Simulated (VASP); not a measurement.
A run of VASP 6.6.1:

Contents of INCAR:

```
SYSTEM = CaOsC2
PREC = Accurate ; ENCUT = 520
EDIFF = 1E-7 ; ISMEAR = 0
SIGMA = 0.1 ; LREAL = .FALSE.
LASPH = .TRUE. ; NELM = 100
ALGO = Normal ; ISIF = 2
LWAVE = .FALSE. ; LCHARG = .TRUE.
GGA = PE ; LELF = .TRUE.
LVHAR = .TRUE. ; NBANDS = 21
```

File KPOINTS:

```
Automatic mesh
0
G
  15 15 8
  0 0 0
```

The input POSCAR:

```
CaOsC2
1.0
    3.4591107795      0.0000000000      0.0000000000
   -1.7295553897      2.9956778095      0.0000000000
    0.0000000000      0.0000000000      6.0726453555
Ca Os C
1 1 2
Direct
    0.0000000000      0.0000000000      0.0000000000
    0.3333333333      0.6666666667      0.5000000000
    0.0000000000      0.0000000000      0.3822717065
    0.0000000000      0.0000000000      0.6177282935
```

Potentials or basis: VASP PAW PBE potentials, release 64 (Ca_sv, Os, C).

Run with:

```sh
$ cat potpaw_PBE.64/Ca_sv/POTCAR potpaw_PBE.64/Os/POTCAR potpaw_PBE.64/C/POTCAR > POTCAR
$ mpirun -np 1 vasp_std > vasp.out
```

Hardware: 1 thread of Intel Xeon 8481C (shared host).

**Question.** Estimate the wall time of this run.

**Answer.** Wall time 2.9 min on 1 thread of Intel Xeon 8481C, with other jobs on the host, peak memory 0.34 GiB. Counts: scf iterations 16, k points 135.
